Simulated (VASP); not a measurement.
# TiC (P4mm) in VASP: single point with PBEsol

Aim: the single point of TiC with PBEsol.

All numbers are computed with VASP 6.6.1; they aren't measurements. Logs are shortened: lines on timing, memory, paths and dates and some standing lists are left out, and cuts for length are marked.

## 1. The cell of the first run

The structure is tetragonal, space group P4mm (No. 99). Conventional cell: a = 4.293 Å, b = 4.293 Å, c = 4.293 Å, α = 90.00°, β = 90.00°, γ = 90.00°. Within 2.8 Å of Ti (site symmetry 4mm) lie 6 C at 2.08 to 2.21 Å. Ti (site symmetry 2mm) has 6 C at 2.15 Å within 2.8 Å. Within 2.8 Å of Ti (site symmetry 4mm) lie 6 C at 2.15 Å. C (site symmetry 4mm) has 6 Ti at 2.08 to 2.21 Å within 2.8 Å. Within 2.8 Å of C (site symmetry 2mm) lie 6 Ti at 2.15 Å. Within 2.8 Å of C (site symmetry 4mm) lie 6 Ti at 2.15 Å.

## 2. Single point, PBEsol (atom 1 (Ti) moved -0.067 Å along Cartesian [1 0 0])

File INCAR:

```
ALGO = Normal
EDIFF = 1E-6
ENCUT = 520
GGA = PS
ISIF = 2
ISMEAR = 0
LASPH = True
LCHARG = False
LREAL = False
LWAVE = False
NBANDS = 42
NELM = 80
PREC = Accurate
SIGMA = 0.15
```

File KPOINTS:

```
k-points
0
Gamma
  14 14 14
```

File POSCAR:

```
TiC
1.0
    4.2933709355      0.0000000000      0.0000000000
    0.0000000000     -4.2933709355      0.0000000000
    0.0000000000      0.0000000000     -4.2933709355
Ti C
4 4
Direct
   -0.0155355782      0.0000000000      0.0000000000
    0.5000000000      0.5000000000      0.0000000000
    0.5000000000      0.0000000000      0.5000000000
    0.0000000000      0.5000000000      0.5000000000
    0.5000000000      0.0000000000      0.0000000000
    0.0000000000      0.5000000000      0.0000000000
    0.0000000000      0.0000000000      0.5000000000
    0.5000000000      0.5000000000      0.5000000000
```

Potentials or basis: VASP PAW PBE potentials, release 64 (Ti_sv, C).

Run with:

```bash
cat potpaw_PBE.64/Ti_sv/POTCAR potpaw_PBE.64/C/POTCAR > POTCAR
mpirun -np 1 vasp_std > vasp.out
```

OUTCAR:

```text
EDIFF = 1E-6
   ENCUT = 520
   GGA = PS
   ISIF = 2
   ISMEAR = 0
   LASPH = True
   LREAL = False
   NELM = 80
   PREC = Accurate

 ion  position               nearest neighbor table
   1  0.984  0.000  0.000-   5 2.08   6 2.15   7 2.15   7 2.15   6 2.15   5 2.21
   2  0.500  0.500  0.000-   5 2.15   6 2.15   8 2.15   8 2.15   5 2.15   6 2.15
   3  0.500  0.000  0.500-   5 2.15   7 2.15   8 2.15   5 2.15   8 2.15   7 2.15
   4  0.000  0.500  0.500-   6 2.15   7 2.15   8 2.15   6 2.15   7 2.15   8 2.15
   5  0.500  0.000  0.000-   1 2.08   2 2.15   3 2.15   3 2.15   2 2.15   1 2.21
   6  0.000  0.500  0.000-   2 2.15   4 2.15   4 2.15   2 2.15   1 2.15   1 2.15
   7  0.000  0.000  0.500-   3 2.15   4 2.15   4 2.15   3 2.15   1 2.15   1 2.15
   8  0.500  0.500  0.500-   2 2.15   3 2.15   4 2.15   2 2.15   3 2.15   4 2.15

  LATTYP: Found a simple cubic cell.
 ALAT       =     4.2933709355

  Lattice vectors:

 A1 = (   4.2933709355,   0.0000000000,   0.0000000000)
 A2 = (   0.0000000000,  -4.2933709355,   0.0000000000)
 A3 = (   0.0000000000,   0.0000000000,  -4.2933709355)

Analysis of symmetry for initial positions (statically):
=====================================================================
 Subroutine PRICEL returns:
 Original cell was already a primitive cell.

 Routine SETGRP: Setting up the symmetry group for a
 simple cubic supercell.

 Subroutine GETGRP returns: Found  8 space group operations
 (whereof  8 operations were pure point group operations)
 out of a pool of 48 trial point group operations.

The static configuration has the point symmetry C_4v.

Analysis of symmetry for dynamics (positions and initial velocities):
=====================================================================
 Subroutine PRICEL returns:
 Original cell was already a primitive cell.

 Routine SETGRP: Setting up the symmetry group for a
 simple cubic supercell.

 Subroutine GETGRP returns: Found  8 space group operations
 (whereof  8 operations were pure point group operations)
 out of a pool of 48 trial point group operations.

The dynamic configuration has the point symmetry C_4v.

 Subroutine INISYM returns: Found  8 space group operations
 (whereof  8 operations are pure point group operations),
 and found     1 'primitive' translations

[... 110 lines left out ...]
   IBRION =     -1    ionic relax: 0-MD 1-quasi-New 2-CG
   NFREE  =      0    steps in history (QN), initial steepest desc. (CG)
   ISIF   =      2    stress and relaxation
   ISYM   =      2    0-nonsym 1-usesym 2-fastsym
   POTIM  = 0.5000    time-step for ionic-motion
   TEBEG  =    0.0;   TEEND  =   0.0 temperature during run
   PSTRESS=    0.0 pullay stress
   NELECT =      64.0000    total number of electrons
   NUPDOWN=      -1.0000    fix difference up-down
   EMIN   =  10.00;   EMAX   =-10.00  energy-range for DOS
   EFERMI =   0.00;   METHOD = LEGACY
   ISMEAR =     0;   SIGMA  =   0.15  broadening in eV -4-tet -1-fermi 0-gaus
   EFERMI_NEDOS =   21; number of points for ismear=-14 and -15
   IALGO  =     38    algorithm
   IMIX   =      4    mixing-type and parameters
     AMIX     =   0.40;   BMIX     =  1.00
     AMIX_MAG =   1.60;   BMIX_MAG =  1.00
  volume/ion in A,a.u.               =       9.89        66.76
  Fermi-wavevector in a.u.,A,eV,Ry     =   1.525234  2.882274 31.651750  2.326338
  Thomas-Fermi vector in A             =   2.633432
   LORBIT       =      0    0 simple, 1 ext, 2 COOP (PROOUT), +10 PAW based schemes
   GGA     = PS    functional components
   LHFCALC =     F    Hartree Fock is set to
   AEXX    =    0.0000 exact exchange contribution
   IVDW    =     0    specifies the selected vdW correction
   LEPSILON=     F    determine dielectric tensor
   LRPA    =     F    only Hartree local field effects (RPA)
 non-spin polarized calculation
 Gauss-broadening in eV      SIGMA  =   0.15
  energy-cutoff  :      520.00
  volume of cell :       79.14
 maximum number of plane-waves:      2176
 NGX is ok and might be reduce to    32

 number of electron      63.9999989 magnetization

 Free energy of the ion-electron system (eV)
  ---------------------------------------------------
  ext. energy  EPLUGINS =         0.00000000
  ---------------------------------------------------
  free energy    TOTEN  =       -79.17815684 eV

  energy without entropy =      -79.16415761  energy(sigma->0) =      -79.17115722

 E-fermi :   9.6035     XC(G=0): -12.9972

 val. band max:        9.6020032050   @ k =   0.0000   0.0000   0.0000
 cond. band min:       9.6037212739   @ k =   0.3571   0.0714   0.0714
 fundamental gap:      0.0017180689
 Fermi energy:         9.6035209344

 k-point     1 :       0.0000    0.0000    0.0000
  band No.  band energies     occupation
      1     -46.6380      2.00000
      2     -46.5300      2.00000
      3     -46.5246      2.00000
      4     -46.5192      2.00000
      5     -23.2414      2.00000
      6     -23.2414      2.00000
[... 1069 lines left out ...]
     41      13.1134      0.00000
     42      13.1936      0.00000

 [... further k-points ...]

------------------------ aborting loop because EDIFF is reached ----------------------------------------

  FORCE on cell =-STRESS in cart. coord.  units (eV):
  Direction    XX          YY          ZZ          XY          YZ          ZX
  --------------------------------------------------------------------------------------
  -------------------------------------------------------------------------------------
  Total        0.2941256      0.1453366      0.1453366      0.0000000     -0.0000000      0.0000000
  in kB        5.9545395      2.9423238      2.9423238      0.0000000     -0.0000000      0.0000000
  external PRESSURE =       3.9463957 kB  Pullay stress =       0.0000000 kB

 VOLUME and BASIS-vectors are now :
 -----------------------------------------------------------------------------
  energy-cutoff  :      520.00
  volume of cell :       79.14
      direct lattice vectors                 reciprocal lattice vectors
     4.293370935  0.000000000  0.000000000     0.232917215  0.000000000  0.000000000
     0.000000000 -4.293370935  0.000000000     0.000000000 -0.232917215  0.000000000
     0.000000000  0.000000000 -4.293370935     0.000000000  0.000000000 -0.232917215

 POSITION                                       TOTAL-FORCE (eV/Angst)
 -----------------------------------------------------------------------------------
      4.22667      0.00000      0.00000         1.113797      0.000000     -0.000000
      2.14669     -2.14669      0.00000        -0.228264      0.000000      0.000000
      2.14669      0.00000     -2.14669        -0.228264     -0.000000      0.000000
      0.00000     -2.14669     -2.14669         0.036464      0.000000      0.000000
      2.14669      0.00000      0.00000        -0.266057      0.000000      0.000000
      0.00000     -2.14669      0.00000        -0.159896      0.000000      0.000000
      0.00000      0.00000     -2.14669        -0.159896      0.000000      0.000000
      2.14669     -2.14669     -2.14669        -0.107882      0.000000      0.000000
 -----------------------------------------------------------------------------------
    total drift:                               -0.000166      0.000000     -0.000000

  FREE ENERGIE OF THE ION-ELECTRON SYSTEM (eV)
  ---------------------------------------------------
  free  energy   TOTEN  =       -79.1781568390 eV

  energy  without entropy=      -79.1641576094  energy(sigma->0) =      -79.17115722
```

stdout:

```text
POSCAR found type information on POSCAR TiC
 POSCAR found :  2 types and       8 ions
 scaLAPACK will be used
 -----------------------------------------------------------------------------
|                                                                             |
|                                                                             |
|     You enforced a specific xc type in the INCAR file but a different       |
|     I HOPE YOU KNOW WHAT YOU ARE DOING!                                     |
|                                                                             |
 -----------------------------------------------------------------------------

 LDA part: xc-table for (Slater+PW92), standard interpolation
 POSCAR, INCAR and KPOINTS ok, starting setup
 FFT: planning ... GRIDC
 FFT: planning ... GRID_SOFT
 FFT: planning ... GRID
 WAVECAR not read
 entering main loop
```

It took 21 min on 1 thread of Intel Xeon 8259CL, shared host; peak memory 0.72 GiB.

Results:

* Free energy: -79.1782 eV
* Pressure: 0.4 GPa
* Largest force: 1.114 eV/Å
* Band gap on the k mesh: zero (bands 32 and 33 overlap by 0.72 eV)

Forces in eV/Å, atoms in the order of the input:
```
Ti   1.114  0.000  0.000
Ti  -0.228  0.000  0.000
Ti  -0.228  0.000  0.000
Ti   0.036  0.000  0.000
C   -0.266  0.000  0.000
C   -0.160  0.000  0.000
C   -0.160  0.000  0.000
C   -0.108  0.000  0.000
```

Levels at points of the mesh, in eV from the Fermi level:
| k point | band 28 | band 29 | band 30 | band 31 | band 32 | band 33 | band 34 | band 35 | band 36 | band 37 |
| --- | --- | --- | --- | --- | --- | --- | --- | --- | --- | --- |
| (0.00, 0.00, 0.00) | -0.03 | 0.00 | 0.01 | 0.01 | 0.01 | 0.69 | 0.71 | 0.71 | 1.60 | 1.75 |
| (0.50, 0.00, 0.00) | -2.74 | -0.74 | -0.61 | -0.43 | -0.43 | -0.39 | -0.39 | 2.26 | 2.34 | 2.75 |
| (0.00, 0.50, 0.00) | -2.75 | -0.79 | -0.68 | -0.41 | -0.39 | -0.39 | -0.30 | 2.30 | 2.30 | 2.89 |
| (0.50, 0.50, 0.00) | -2.73 | -2.64 | -2.62 | -2.62 | -2.58 | 2.10 | 2.22 | 2.22 | 2.32 | 3.24 |
| (0.00, 0.50, 0.50) | -2.76 | -2.61 | -2.61 | -2.61 | -2.61 | 2.21 | 2.21 | 2.22 | 2.22 | 3.26 |
| (0.50, 0.50, 0.50) | -2.97 | -2.97 | -2.97 | -2.96 | -2.96 | 3.03 | 3.03 | 3.03 | 3.03 | 3.04 |

Caveat: the cell differs from its parent crystal (atom 1 (Ti) moved -0.067 Å along Cartesian [1 0 0]); the PAW data sets were made with another functional, which shifts forces and pressure a little.
